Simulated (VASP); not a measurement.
# BN (R3m) in VASP: phonons with PBE+D3(BJ)

Aim: the phonons of BN with PBE+D3(BJ).

Everything below comes from runs of VASP 6.6.1. Logs are shortened: lines on timing, memory, paths and dates and some standing lists are left out, and cuts for length are marked.

## (1) The cell of the first run

It takes space group R3m (No. 160, trigonal). The conventional cell has a = 2.509 Å, b = 2.509 Å, c = 10.334 Å, α = 90.00°, β = 90.00°, γ = 120.00°. B (site symmetry 3m) has 3 N at 1.45 Å within 1.9 Å. N (site symmetry 3m) has 3 B at 1.45 Å within 1.9 Å.

## (2) Phonons, PBE+D3(BJ)

INCAR

```
ALGO     = Normal         # electronic algorithm
EDIFF    = 1E-8           # SCF threshold, eV
ENCUT    = 520            # plane-wave cutoff, eV
GGA      = PE             # functional
IBRION   = 6              # ionic algorithm
ISIF     = 2              # what is computed and relaxed
ISMEAR   = 0              # smearing method
IVDW     = 12             # dispersion correction
LASPH    = True           # aspherical terms in the spheres
LCHARG   = False          # write CHGCAR
LREAL    = False          # projectors in reciprocal space
LWAVE    = False          # write WAVECAR
NBANDS   = 11             # bands
NELM     = 60             # most SCF steps
NFREE    = 2            
NSW      = 1              # ionic steps
POTIM    = 0.015          # step
PREC     = Accurate       # precision mode
SIGMA    = 0.01           # smearing width, eV
```

KPOINTS

```
k-points
0
Gamma
  12 12 12
```

POSCAR

```
BN
1.0
    1.2544415430      0.7242521625      3.4445815165
   -1.2544415430      0.7242521625      3.4445815165
    0.0000000000     -1.4485043251      3.4445815165
B N
1 1
Direct
    0.9996346745      0.9996346745      0.9996346745
    0.3327983255      0.3327983255      0.3327983255
```

Potentials or basis: VASP PAW PBE potentials, release 64 (B, N).

Launch:

```sh
cat potpaw_PBE.64/B/POTCAR potpaw_PBE.64/N/POTCAR > POTCAR
mpirun -np 1 vasp_std > vasp.out
```

OUTCAR:

```text
EDIFF = 1E-8
   ENCUT = 520
   GGA = PE
   IBRION = 6
   ISIF = 2
   ISMEAR = 0
   IVDW = 12
   LASPH = True
   LREAL = False
   NELM = 60
   NFREE = 2
   NSW = 1
   POTIM = 0.015
   PREC = Accurate
 IVDW          = 12

 ion  position               nearest neighbor table
   1  1.000  1.000  1.000-   2 1.45   2 1.45   2 1.45
   2  0.333  0.333  0.333-   1 1.45   1 1.45   1 1.45

  LATTYP: Found a trigonal (rhomboedric) cell.
 ALAT       =     3.7367508083
 COS(alpha) =     0.7746058825

  Lattice vectors:

 A1 = (   1.2544415430,   0.7242521625,   3.4445815165)
 A2 = (  -1.2544415430,   0.7242521625,   3.4445815165)
 A3 = (   0.0000000000,  -1.4485043251,   3.4445815165)

Analysis of symmetry for initial positions (statically):
=====================================================================
 Subroutine PRICEL returns:
 Original cell was already a primitive cell.

 Routine SETGRP: Setting up the symmetry group for a
 trigonal (rhombohedral) supercell.

 Subroutine GETGRP returns: Found  6 space group operations
 (whereof  6 operations were pure point group operations)
 out of a pool of 12 trial point group operations.

The static configuration has the point symmetry C_3v.

Analysis of symmetry for dynamics (positions and initial velocities):
=====================================================================
 Subroutine PRICEL returns:
 Original cell was already a primitive cell.

 Routine SETGRP: Setting up the symmetry group for a
 trigonal (rhombohedral) supercell.

 Subroutine GETGRP returns: Found  6 space group operations
 (whereof  6 operations were pure point group operations)
 out of a pool of 12 trial point group operations.

The dynamic configuration has the point symmetry C_3v.

 Subroutine INISYM returns: Found  6 space group operations
 (whereof  6 operations are pure point group operations),
 and found     1 'primitive' translations

----------------------------------------------------------------------------------------

                                     Primitive cell

  volume of cell :      18.7771

  direct lattice vectors                    reciprocal lattice vectors
     1.254441543  0.724252163  3.444581516     0.398583739  0.230122429  0.096770343
    -1.254441543  0.724252163  3.444581516    -0.398583739  0.230122429  0.096770343
     0.000000000 -1.448504325  3.444581516     0.000000000 -0.460244857  0.096770343

  length of vectors
     3.736750808  3.736750808  3.736750808     0.470308227  0.470308227  0.470308227

  position of ions in fractional coordinates (direct lattice)
     0.999634675  0.999634675  0.999634675
     0.332798326  0.332798326  0.332798326

  ion indices of the primitive-cell ions
   primitive index   ion index
                 1           1
                 2           2

----------------------------------------------------------------------------------------

 KPOINTS: k-points

Automatic generation of k-mesh.
 Grid dimensions read from file:
 generate k-points for:   12   12   12

 Generating k-lattice:

  Cartesian coordinates                     Fractional coordinates (reciprocal lattice)
     0.033215312  0.019176869  0.008064195     0.083333333 -0.000000000  0.000000000
    -0.033215312  0.019176869  0.008064195    -0.000000000  0.083333333  0.000000000
     0.000000000 -0.038353738  0.008064195     0.000000000  0.000000000  0.083333333

  Length of vectors
     0.039192352  0.039192352  0.039192352

  Shift w.r.t. Gamma in fractional coordinates (k-lattice)
     0.000000000  0.000000000  0.000000000

 Subroutine IBZKPT returns following result:
 ===========================================

 Found    189 irreducible k-points:

 Following reciprocal coordinates:
            Coordinates               Weight
  0.000000  0.000000  0.000000      1.000000
  0.083333 -0.000000 -0.000000      6.000000
  0.166667 -0.000000  0.000000      6.000000
  0.250000 -0.000000 -0.000000      6.000000
  0.333333 -0.000000 -0.000000      6.000000
  0.416667 -0.000000 -0.000000      6.000000
[... 16 lines left out ...]
  0.500000  0.166667 -0.000000     12.000000
 -0.416667  0.166667  0.000000     12.000000
 [... further k-points ...]
   k-points           NKPTS =    189   k-points in BZ     NKDIM =    189   number of bands    NBANDS=     11
   number of dos      NEDOS =    301   number of ions     NIONS =      2
   total plane-waves  NPLWV =  21952
   dimension x,y,z NGX =    28 NGY =   28 NGZ =   28
   dimension x,y,z NGXF=    56 NGYF=   56 NGZF=   56
   ions per type =               1   1
   NGX,Y,Z   is equivalent  to a cutoff of  12.46, 12.46, 12.46 a.u.
   NGXF,Y,Z  is equivalent  to a cutoff of  24.91, 24.91, 24.91 a.u.
 SYSTEM =  unknown system
   PREC   = accura    normal or accurate (medium, high low for compatibility)
   ISTART =      0    job   : 0-new  1-cont  2-samecut
   ICHARG =      2    charge: 1-file 2-atom 10-const
   ISPIN  =      1    spin polarized calculation?
   LNONCOLLINEAR =      F non collinear calculations
   LSORBIT =      F    spin-orbit coupling
   LASPH  =      T    aspherical Exc in radial PAW
   ENCUT  =  520.0 eV  38.22 Ry    6.18 a.u.   6.95  6.95  6.95*2*pi/ulx,y,z
   NELM   =     60;   NELMIN=  2; NELMDL= -5     # of ELM steps
   EDIFF  = 0.1E-07   stopping-criterion for ELM
   LREAL  =      F    real-space projection
   EDIFFG = 0.1E-06   stopping-criterion for IOM
   NSW    =     61    number of steps for IOM
   IBRION =      6    ionic relax: 0-MD 1-quasi-New 2-CG
   NFREE  =      2    steps in history (QN), initial steepest desc. (CG)
   ISIF   =      2    stress and relaxation
   ISYM   =      2    0-nonsym 1-usesym 2-fastsym
   POTIM  = 0.0150    time-step for ionic-motion
   TEBEG  =    0.0;   TEEND  =   0.0 temperature during run
   PSTRESS=    0.0 pullay stress
   NELECT =       8.0000    total number of electrons
   NUPDOWN=      -1.0000    fix difference up-down
   EMIN   =  10.00;   EMAX   =-10.00  energy-range for DOS
   EFERMI =   0.00;   METHOD = LEGACY
   ISMEAR =     0;   SIGMA  =   0.01  broadening in eV -4-tet -1-fermi 0-gaus
   EFERMI_NEDOS =   21; number of points for ismear=-14 and -15
   IALGO  =     38    algorithm
   IMIX   =      4    mixing-type and parameters
     AMIX     =   0.40;   BMIX     =  1.00
     AMIX_MAG =   1.60;   BMIX_MAG =  1.00
  volume/ion in A,a.u.               =       9.39        63.36
  Fermi-wavevector in a.u.,A,eV,Ry     =   1.231862  2.327882 20.646634  1.517485
  Thomas-Fermi vector in A             =   2.366655
   LORBIT       =      0    0 simple, 1 ext, 2 COOP (PROOUT), +10 PAW based schemes
   GGA     = PE    functional components
   LHFCALC =     F    Hartree Fock is set to
   AEXX    =    0.0000 exact exchange contribution
   IVDW    =    12    specifies the selected vdW correction
   LEPSILON=     F    determine dielectric tensor
   LRPA    =     F    only Hartree local field effects (RPA)
 finite differences with symmetry
 non-spin polarized calculation
 Gauss-broadening in eV      SIGMA  =   0.01
  energy-cutoff  :      520.00
  volume of cell :       18.78
 maximum number of plane-waves:       523
   NGX = 13   NGY = 13   NGZ = 13

--------------------------------------- Ionic step        1  -------------------------------------------

 number of electron       8.0000000 magnetization

 Free energy of the ion-electron system (eV)
  ---------------------------------------------------
  ext. energy  EPLUGINS =         0.00000000
  ---------------------------------------------------
  free energy    TOTEN  =       -17.58794553 eV

  energy without entropy =      -17.58794553  energy(sigma->0) =      -17.58794553

------------------------ aborting loop because EDIFF is reached ----------------------------------------

 Edisp (eV)   -0.26890

 E8    (eV) :    -0.0784
[... 311 lines left out ...]
--------------------------------------- Ionic step        9  -------------------------------------------

 number of electron       8.0000000 magnetization

 Free energy of the ion-electron system (eV)
  ---------------------------------------------------
  ext. energy  EPLUGINS =         0.00000000
  ---------------------------------------------------
  free energy    TOTEN  =       -17.58649719 eV

  energy without entropy =      -17.58649719  energy(sigma->0) =      -17.58649719

 E-fermi :   1.9849     XC(G=0):  -9.8224

 val. band max:        1.9410267586   @ k =  -0.3333   0.3333   0.0000
 cond. band min:       6.2639874585   @ k =   0.5000   0.5000  -0.0000
 fundamental gap:      4.3229606999
 Fermi energy:         1.9849269822

 k-point     1 :       0.0000    0.0000    0.0000
  band No.  band energies     occupation
      1     -15.7738      2.00000
      2      -2.3070      2.00000
      3       0.6389      2.00000
      4       0.6389      2.00000
      5       6.9888      0.00000
      6      13.5434      0.00000
      7      13.5434      0.00000
      8      14.9430      0.00000
      9      16.4419      0.00000
     10      27.6782      0.00000
     11      29.2324      0.00000
[... 309 lines left out ...]
 k-point    24 :      -0.4167    0.1667    0.0000
  band No.  band energies     occupation
      1     -12.3721      2.00000
      2      -6.6184      2.00000
      3      -3.4667      2.00000
      4       1.6045      2.00000
      5       7.0540      0.00000
      6      13.4102      0.00000
      7      15.3598      0.00000
      8      16.2476      0.00000
      9      19.4174      0.00000
     10      22.7080      0.00000
     11      24.7300      0.00000

 [... further k-points ...]

------------------------ aborting loop because EDIFF is reached ----------------------------------------

 Edisp (eV)   -0.26890

 E8    (eV) :    -0.0784
[... 25 lines left out ...]
  FREE ENERGIE OF THE ION-ELECTRON SYSTEM (eV)
  ---------------------------------------------------
  free  energy   TOTEN  =       -17.8553932906 eV

  energy  without entropy=      -17.8553932906  energy(sigma->0) =      -17.85539329

 INTERNAL STRAIN TENSORS FROM DISPLACED ATOMS
 ============================================

 INTERNAL STRAIN TENSOR FOR ION    1 for displacements in x,y,z  (eV/Angst):
          X           Y           Z          XY          YZ          ZX
  --------------------------------------------------------------------------------
  x    -0.00000     0.00000     0.00000   -12.12538    -0.00000     0.00725
  y   -12.12538    12.12538     0.00000     0.00000     0.00725    -0.00000
  z     0.06502     0.06502    -0.29366     0.00000     0.00000     0.00000

 INTERNAL STRAIN TENSOR FOR ION    2 for displacements in x,y,z  (eV/Angst):
          X           Y           Z          XY          YZ          ZX
  --------------------------------------------------------------------------------
  x     0.00000     0.00000     0.00000    12.11963    -0.00000    -0.00725
  y    12.11963   -12.11963    -0.00000     0.00000    -0.00725     0.00000
  z    -0.06399    -0.06399     0.29972     0.00000    -0.00000     0.00000

 Eigenvectors and eigenvalues of the dynamical matrix
 ----------------------------------------------------

   1 f  =   40.400276 THz   253.842418 2PiTHz 1347.608135 cm-1   167.082039 meV
             X         Y         Z           dx          dy          dz
      0.000000 -0.000000 10.329969    -0.751178   -0.000000    0.000000
      0.000000 -0.000000  3.439053     0.660099    0.000000    0.000000
[... 21 lines left out ...]
   6 f/i=    0.001231 THz     0.007732 2PiTHz    0.041047 cm-1     0.005089 meV
             X         Y         Z           dx          dy          dz
      0.000000 -0.000000 10.329969    -0.000000    0.000000   -0.660129
      0.000000 -0.000000  3.439053    -0.000000    0.000000   -0.751152

 ELASTIC MODULI CONTR FROM IONIC RELAXATION (kBar)
 Direction    XX          YY          ZZ          XY          YZ          ZX
 --------------------------------------------------------------------------------
 XX        -307.8039    307.7487      0.1270     -0.0000      0.1840      0.0000
 YY         307.7487   -307.8039      0.1270      0.0000     -0.1840     -0.0000
 ZZ           0.1270      0.1270     -0.5840      0.0000      0.0000     -0.0000
 XY          -0.0000      0.0000      0.0000   -307.7763      0.0000      0.1840
 YZ           0.1840     -0.1840      0.0000      0.0000     -0.0001     -0.0000
 ZX           0.0000     -0.0000     -0.0000      0.1840     -0.0000     -0.0001
 --------------------------------------------------------------------------------
```

Wall time 34 min (1 thread of AMD EPYC 7R43 (Zen 3), shared host); peak memory 0.42 GiB.

Results:

| Item | Value |
| --- | --- |
| Highest phonon frequency at Γ, LO-TO splitting left out | 1348 cm⁻¹ |
| Dispersion energy per atom | -0.134 eV |

Phonon frequencies in cm⁻¹ (negative: imaginary):
```
              q point          frequencies
(0.000, 0.000, 0.000)  0 0 0 757 1348 1348
```
